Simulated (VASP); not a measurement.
# GaN (I-4m2) in VASP: a series of runs

GaN is run at these levels: PBE; tasks: single point.

Program: VASP 6.6.1. These are calculated values, not measurements. Logs are shortened: lines on timing, memory, paths and dates and some standing lists are left out, and cuts for length are marked.

## (1) The cell of the first run

It takes space group I-4m2 (No. 119, tetragonal). The conventional cell has a = 3.180 Å, b = 3.180 Å, c = 4.363 Å, α = 90.00°, β = 90.00°, γ = 90.00°. Within 2.6 Å of Ga (site symmetry -4m2) lie 4 N at 1.93 Å. Within 2.6 Å of N (site symmetry -4m2) lie 4 Ga at 1.93 Å.

## (2) Single point, PBE (uniaxial z strain -3.0%)

INCAR

```
PREC = Accurate
ENCUT = 520
EDIFF = 1E-7
ISMEAR = 0
SIGMA = 0.01
LREAL = False
LASPH = True
NELM = 60
ALGO = Normal
ISIF = 2
LWAVE = False
LCHARG = True
GGA = PE
LELF = True
LVHAR = True
NBANDS = 16
```

KPOINTS

```
regular mesh
0
Gamma
  6 6 6
```

POSCAR

```
GaN
1.0
    0.0000000000      2.2489525411      2.1814839649
    2.2489525411      0.0000000000      2.1814839649
    2.2489525411      2.2489525411      0.0000000000
Ga N
1 1
Direct
    0.0000000000      0.0000000000      0.0000000000
    0.2500000000      0.2500000000      0.2500000000
```

Potentials or basis: VASP PAW PBE potentials, release 64 (Ga_d, N).

On the command line:

```console
$ cat potpaw_PBE.64/Ga_d/POTCAR potpaw_PBE.64/N/POTCAR > POTCAR
$ mpirun -np 1 vasp_std > vasp.out
```

OUTCAR:

```text
PREC = Accurate
   ENCUT = 520
   EDIFF = 1E-7
   ISMEAR = 0
   LREAL = False
   LASPH = True
   NELM = 60
   ISIF = 2
   GGA = PE

 ion  position               nearest neighbor table
   1  0.000  0.000  0.000-   2 1.93   2 1.93   2 1.93   2 1.93
   2  0.250  0.250  0.250-   1 1.93   1 1.93   1 1.93   1 1.93

  LATTYP: Found a body centered tetragonal cell.
 ALAT       =     3.1804991848
 C/A-ratio  =     1.3717871555

  Lattice vectors:

 A1 = (   0.0000000000,  -2.2489525411,  -2.1814839649)
 A2 = (   0.0000000000,   2.2489525411,  -2.1814839649)
 A3 = (   2.2489525411,   0.0000000000,   2.1814839649)

Analysis of symmetry for initial positions (statically):
=====================================================================
 Subroutine PRICEL returns:
 Original cell was already a primitive cell.

 Routine SETGRP: Setting up the symmetry group for a
 body centered tetragonal supercell.

 Subroutine GETGRP returns: Found  8 space group operations
 (whereof  8 operations were pure point group operations)
 out of a pool of 16 trial point group operations.

The static configuration has the point symmetry D_2d.

Analysis of symmetry for dynamics (positions and initial velocities):
=====================================================================
 Subroutine PRICEL returns:
 Original cell was already a primitive cell.

 Routine SETGRP: Setting up the symmetry group for a
 body centered tetragonal supercell.

 Subroutine GETGRP returns: Found  8 space group operations
 (whereof  8 operations were pure point group operations)
 out of a pool of 16 trial point group operations.

The dynamic configuration has the point symmetry D_2d.

 Subroutine INISYM returns: Found  8 space group operations
 (whereof  8 operations are pure point group operations),
 and found     1 'primitive' translations

----------------------------------------------------------------------------------------

                                     Primitive cell

  volume of cell :      22.0670

  direct lattice vectors                    reciprocal lattice vectors
     0.000000000  2.248952541  2.181483965    -0.222325723  0.222325723  0.229201776
     2.248952541  0.000000000  2.181483965     0.222325723 -0.222325723  0.229201776
     2.248952541  2.248952541  0.000000000     0.222325723  0.222325723 -0.229201776

  length of vectors
     3.133154931  3.133154931  3.180499185     0.389089847  0.389089847  0.389089847

  position of ions in fractional coordinates (direct lattice)
     0.000000000  0.000000000  0.000000000
     0.250000000  0.250000000  0.250000000

  ion indices of the primitive-cell ions
   primitive index   ion index
                 1           1
                 2           2

----------------------------------------------------------------------------------------

 KPOINTS: regular mesh

Automatic generation of k-mesh.
 Grid dimensions read from file:
 generate k-points for:    6    6    6

 Generating k-lattice:

  Cartesian coordinates                     Fractional coordinates (reciprocal lattice)
    -0.037054287  0.037054287  0.038200296     0.166666667  0.000000000  0.000000000
     0.037054287 -0.037054287  0.038200296     0.000000000  0.166666667  0.000000000
     0.037054287  0.037054287 -0.038200296     0.000000000  0.000000000  0.166666667

  Length of vectors
     0.064848308  0.064848308  0.064848308

  Shift w.r.t. Gamma in fractional coordinates (k-lattice)
     0.000000000  0.000000000  0.000000000

 Subroutine IBZKPT returns following result:
 ===========================================

 Found     30 irreducible k-points:

 Following reciprocal coordinates:
            Coordinates               Weight
  0.000000  0.000000  0.000000      1.000000
  0.166667  0.000000  0.000000      8.000000
  0.333333 -0.000000  0.000000      8.000000
  0.500000 -0.000000  0.000000      4.000000
  0.166667  0.166667  0.000000      2.000000
  0.333333  0.166667  0.000000      8.000000
[... 16 lines left out ...]
  0.333333  0.000000  0.333333      4.000000
  0.500000  0.000000  0.333333     16.000000
 [... further k-points ...]
   k-points           NKPTS =     30   k-points in BZ     NKDIM =     30   number of bands    NBANDS=     16
   number of dos      NEDOS =    301   number of ions     NIONS =      2
   total plane-waves  NPLWV =  13824
   dimension x,y,z NGX =    24 NGY =   24 NGZ =   24
   dimension x,y,z NGXF=    48 NGYF=   48 NGZF=   48
   ions per type =               1   1
   NGX,Y,Z   is equivalent  to a cutoff of  12.73, 12.73, 12.54 a.u.
   NGXF,Y,Z  is equivalent  to a cutoff of  25.47, 25.47, 25.09 a.u.
 SYSTEM =  unknown system
   PREC   = accura    normal or accurate (medium, high low for compatibility)
   ISTART =      0    job   : 0-new  1-cont  2-samecut
   ICHARG =      2    charge: 1-file 2-atom 10-const
   ISPIN  =      1    spin polarized calculation?
   LNONCOLLINEAR =      F non collinear calculations
   LSORBIT =      F    spin-orbit coupling
   LASPH  =      T    aspherical Exc in radial PAW
   ENCUT  =  520.0 eV  38.22 Ry    6.18 a.u.   5.83  5.83  5.91*2*pi/ulx,y,z
   NELM   =     60;   NELMIN=  2; NELMDL= -5     # of ELM steps
   EDIFF  = 0.1E-06   stopping-criterion for ELM
   LREAL  =      F    real-space projection
   EDIFFG = 0.1E-05   stopping-criterion for IOM
   NSW    =      0    number of steps for IOM
   IBRION =     -1    ionic relax: 0-MD 1-quasi-New 2-CG
   NFREE  =      0    steps in history (QN), initial steepest desc. (CG)
   ISIF   =      2    stress and relaxation
   ISYM   =      2    0-nonsym 1-usesym 2-fastsym
   POTIM  = 0.5000    time-step for ionic-motion
   TEBEG  =    0.0;   TEEND  =   0.0 temperature during run
   PSTRESS=    0.0 pullay stress
   NELECT =      18.0000    total number of electrons
   NUPDOWN=      -1.0000    fix difference up-down
   EMIN   =  10.00;   EMAX   =-10.00  energy-range for DOS
   EFERMI =   0.00;   METHOD = LEGACY
   ISMEAR =     0;   SIGMA  =   0.01  broadening in eV -4-tet -1-fermi 0-gaus
   EFERMI_NEDOS =   21; number of points for ismear=-14 and -15
   IALGO  =     38    algorithm
   IMIX   =      4    mixing-type and parameters
     AMIX     =   0.40;   BMIX     =  1.00
     AMIX_MAG =   1.60;   BMIX_MAG =  1.00
  volume/ion in A,a.u.               =      11.03        74.46
  Fermi-wavevector in a.u.,A,eV,Ry     =   1.529624  2.890571 31.834242  2.339751
  Thomas-Fermi vector in A             =   2.637220
   LORBIT       =      0    0 simple, 1 ext, 2 COOP (PROOUT), +10 PAW based schemes
   GGA     = PE    functional components
   LHFCALC =     F    Hartree Fock is set to
   AEXX    =    0.0000 exact exchange contribution
   IVDW    =     0    specifies the selected vdW correction
   LEPSILON=     F    determine dielectric tensor
   LRPA    =     F    only Hartree local field effects (RPA)
 non-spin polarized calculation
 Gauss-broadening in eV      SIGMA  =   0.01
  energy-cutoff  :      520.00
  volume of cell :       22.07
 maximum number of plane-waves:       604
   NGX = 11   NGY = 11   NGZ = 11

 number of electron      18.0000011 magnetization

 Free energy of the ion-electron system (eV)
  ---------------------------------------------------
  ext. energy  EPLUGINS =         0.00000000
  ---------------------------------------------------
  free energy    TOTEN  =       -12.08887404 eV

  energy without entropy =      -12.08887404  energy(sigma->0) =      -12.08887404

 E-fermi :   5.8342     XC(G=0): -11.8636

 val. band max:        5.7815872066   @ k =   0.0000   0.0000   0.0000
 cond. band min:       7.6478656882   @ k =   0.0000   0.0000   0.0000
 fundamental gap:      1.8662784815
 Fermi energy:         5.8341991717

 k-point     1 :       0.0000    0.0000    0.0000
  band No.  band energies     occupation
      1     -10.5610      2.00000
      2      -7.8025      2.00000
      3      -7.8025      2.00000
      4      -7.7689      2.00000
      5      -7.4357      2.00000
      6      -7.4326      2.00000
[... 8 lines left out ...]
     15      24.4846      0.00000
     16      24.4846      0.00000

 k-point     2 :       0.1667    0.0000    0.0000
  band No.  band energies     occupation
      1     -10.2530      2.00000
      2      -7.7650      2.00000
      3      -7.7448      2.00000
      4      -7.6694      2.00000
      5      -7.4361      2.00000
      6      -7.4350      2.00000
[... 8 lines left out ...]
     15      22.5967      0.00000
     16      23.3809      0.00000

 k-point     3 :       0.3333   -0.0000    0.0000
  band No.  band energies     occupation
      1      -9.7172      2.00000
      2      -7.7161      2.00000
      3      -7.6915      2.00000
      4      -7.4193      2.00000
      5      -7.4042      2.00000
      6      -7.0113      2.00000
[... 8 lines left out ...]
     15      23.6724      0.00000
     16      23.7474      0.00000

 k-point     4 :       0.5000   -0.0000    0.0000
  band No.  band energies     occupation
      1      -9.5327      2.00000
      2      -7.7071      2.00000
      3      -7.6814      2.00000
      4      -7.3926      2.00000
      5      -7.3717      2.00000
      6      -6.1867      2.00000
[... 8 lines left out ...]
     15      25.7875      0.00000
     16      25.8426      0.00000
[... 324 lines left out ...]
 k-point    22 :      -0.3333    0.5000    0.1667
  band No.  band energies     occupation
      1      -9.3261      2.00000
      2      -7.6630      2.00000
      3      -7.5651      2.00000
      4      -7.4475      2.00000
      5      -7.3820      2.00000
      6      -5.4628      2.00000
[... 8 lines left out ...]
     15      26.7207      0.00000
     16      29.1733      0.00000

 k-point    23 :       0.3333    0.0000    0.3333
  band No.  band energies     occupation
      1      -9.5137      2.00000
      2      -7.6484      2.00000
      3      -7.5506      2.00000
      4      -7.5360      2.00000
      5      -7.3745      2.00000
      6      -6.8130      2.00000
[... 8 lines left out ...]
     15      28.0957      0.00000
     16      29.4930      0.00000

 k-point    24 :       0.5000    0.0000    0.3333
  band No.  band energies     occupation
      1      -9.3693      2.00000
      2      -7.6637      2.00000
      3      -7.5169      2.00000
      4      -7.5007      2.00000
      5      -7.3714      2.00000
      6      -5.9639      2.00000
[... 8 lines left out ...]
     15      28.4785      0.00000
     16      28.8899      0.00000

 [... further k-points ...]

------------------------ aborting loop because EDIFF is reached ----------------------------------------

  FORCE on cell =-STRESS in cart. coord.  units (eV):
  Direction    XX          YY          ZZ          XY          YZ          ZX
  --------------------------------------------------------------------------------------
  -------------------------------------------------------------------------------------
  Total        1.5772419      1.5772419      2.0305618      0.0000000      0.0000000      0.0000000
  in kB      114.5160300    114.5160300    147.4294284      0.0000000      0.0000000      0.0000000
  external PRESSURE =     125.4871628 kB  Pullay stress =       0.0000000 kB

 VOLUME and BASIS-vectors are now :
 -----------------------------------------------------------------------------
  energy-cutoff  :      520.00
  volume of cell :       22.07
      direct lattice vectors                 reciprocal lattice vectors
     0.000000000  2.248952541  2.181483965    -0.222325723  0.222325723  0.229201776
     2.248952541  0.000000000  2.181483965     0.222325723 -0.222325723  0.229201776
     2.248952541  2.248952541  0.000000000     0.222325723  0.222325723 -0.229201776

 POSITION                                       TOTAL-FORCE (eV/Angst)
 -----------------------------------------------------------------------------------
      0.00000      0.00000      0.00000         0.000000      0.000000      0.000000
      1.12448      1.12448      1.09074        -0.000000     -0.000000     -0.000000
 -----------------------------------------------------------------------------------
    total drift:                                0.000002      0.000002      0.000000

  FREE ENERGIE OF THE ION-ELECTRON SYSTEM (eV)
  ---------------------------------------------------
  free  energy   TOTEN  =       -12.0888740382 eV

  energy  without entropy=      -12.0888740382  energy(sigma->0) =      -12.08887404
```

It took 20 s on 1 thread of Intel Xeon 8259CL, shared host; peak memory 0.14 GiB.

Results:

| Quantity | Value |
| --- | --- |
| Free energy | -12.0889 eV |
| Pressure | 12.5 GPa |
| Band gap on the k mesh | 1.87 eV |

Levels at points of the mesh, in eV from the valence-band top:
| k point | band 6 | band 7 | band 8 | band 9 | band 10 | band 11 | band 12 | band 13 |
| --- | --- | --- | --- | --- | --- | --- | --- | --- |
| (0.00, 0.00, 0.00) | -13.21 | -0.14 | -0.14 | 0.00 | 1.87 | 10.39 | 10.47 | 10.47 |
| (0.50, 0.00, 0.00) | -11.97 | -7.37 | -1.22 | -0.99 | 4.77 | 8.82 | 10.23 | 10.73 |
| (0.50, 0.50, 0.00) | -11.44 | -6.14 | -3.08 | -3.08 | 3.14 | 6.45 | 12.18 | 14.15 |
| (0.50, 0.00, 0.50) | -11.61 | -6.48 | -2.85 | -2.83 | 3.34 | 6.96 | 11.73 | 13.95 |

Caveat: the cell differs from its parent crystal (uniaxial z strain -3.0%); the cell stands under pressure; the structure was generated, so it needn't be the stable form of GaN.

## (3) Single point, PBE (uniaxial z strain -2.0%)

INCAR

```
ALGO = Normal
EDIFF = 1E-6
ENCUT = 520
GGA = PE
ISIF = 2
ISMEAR = 0
LASPH = True
LCHARG = True
LELF = True
LREAL = False
LVHAR = True
LWAVE = False
NBANDS = 16
NELM = 100
PREC = Accurate
SIGMA = 0.01
```

KPOINTS

```
k-points
0
Gamma
  6 6 6
```

POSCAR

```
GaN
1.0
    0.0000000000      2.2489525411      2.2039734903
    2.2489525411      0.0000000000      2.2039734903
    2.2489525411      2.2489525411      0.0000000000
Ga N
1 1
Direct
    0.0000000000      0.0000000000      0.0000000000
    0.2500000000      0.2500000000      0.2500000000
```

Potentials or basis: VASP PAW PBE potentials, release 64 (Ga_d, N).

On the command line:

```console
$ cat potpaw_PBE.64/Ga_d/POTCAR potpaw_PBE.64/N/POTCAR > POTCAR
$ mpirun -np 1 vasp_std > vasp.out
```

OUTCAR:

```text
EDIFF = 1E-6
   ENCUT = 520
   GGA = PE
   ISIF = 2
   ISMEAR = 0
   LASPH = True
   LREAL = False
   NELM = 100
   PREC = Accurate

 ion  position               nearest neighbor table
   1  0.000  0.000  0.000-   2 1.93   2 1.93   2 1.93   2 1.93
   2  0.250  0.250  0.250-   1 1.93   1 1.93   1 1.93   1 1.93

  LATTYP: Found a body centered tetragonal cell.
 ALAT       =     3.1804991848
 C/A-ratio  =     1.3859292911

  Lattice vectors:

 A1 = (   0.0000000000,  -2.2489525411,  -2.2039734903)
[... 641 lines left out ...]

------------------------ aborting loop because EDIFF is reached ----------------------------------------

  FORCE on cell =-STRESS in cart. coord.  units (eV):
  Direction    XX          YY          ZZ          XY          YZ          ZX
  --------------------------------------------------------------------------------------
  -------------------------------------------------------------------------------------
  Total        1.3381095      1.3381095      1.6541933      0.0000000      0.0000000     -0.0000000
  in kB       96.1623966     96.1623966    118.8775664      0.0000000      0.0000000     -0.0000000
  external PRESSURE =     103.7341199 kB  Pullay stress =       0.0000000 kB

 VOLUME and BASIS-vectors are now :
 -----------------------------------------------------------------------------
  energy-cutoff  :      520.00
  volume of cell :       22.29
      direct lattice vectors                 reciprocal lattice vectors
     0.000000000  2.248952541  2.203973490    -0.222325723  0.222325723  0.226862983
     2.248952541  0.000000000  2.203973490     0.222325723 -0.222325723  0.226862983
     2.248952541  2.248952541  0.000000000     0.222325723  0.222325723 -0.226862983

 POSITION                                       TOTAL-FORCE (eV/Angst)
 -----------------------------------------------------------------------------------
      0.00000      0.00000      0.00000        -0.000000     -0.000000     -0.000000
      1.12448      1.12448      1.10199         0.000000      0.000000      0.000000
 -----------------------------------------------------------------------------------
    total drift:                                0.000002      0.000002      0.000001

  FREE ENERGIE OF THE ION-ELECTRON SYSTEM (eV)
  ---------------------------------------------------
  free  energy   TOTEN  =       -12.1079106457 eV

  energy  without entropy=      -12.1079106457  energy(sigma->0) =      -12.10791065
```

Wall time 18 s (1 thread of Intel Xeon 8259CL, shared host); peak memory 0.14 GiB.

Results:

| Property | Result |
| --- | --- |
| Free energy | -12.1079 eV |
| Pressure | 10.4 GPa |
| Band gap on the k mesh | 1.83 eV |

Stress tensor (GPa, compression positive):
```
 9.62  0.00  0.00
 0.00  9.62  0.00
 0.00  0.00 11.89
```

Levels at points of the mesh, in eV from the valence-band top:
| k point | band 6 | band 7 | band 8 | band 9 | band 10 | band 11 | band 12 | band 13 |
| --- | --- | --- | --- | --- | --- | --- | --- | --- |
| (0.00, 0.00, 0.00) | -13.18 | -0.09 | -0.09 | 0.00 | 1.83 | 10.37 | 10.42 | 10.42 |
| (0.50, 0.00, 0.00) | -11.94 | -7.27 | -1.14 | -0.99 | 4.75 | 8.80 | 10.29 | 10.61 |
| (0.50, 0.50, 0.00) | -11.45 | -6.14 | -2.96 | -2.96 | 3.21 | 6.53 | 12.03 | 14.11 |
| (0.50, 0.00, 0.50) | -11.56 | -6.37 | -2.81 | -2.80 | 3.34 | 6.87 | 11.74 | 13.98 |

Caveat: the cell differs from its parent crystal (uniaxial z strain -2.0%); the cell stands under pressure; the structure was generated, so it needn't be the stable form of GaN.

[end of part 1 of 3]
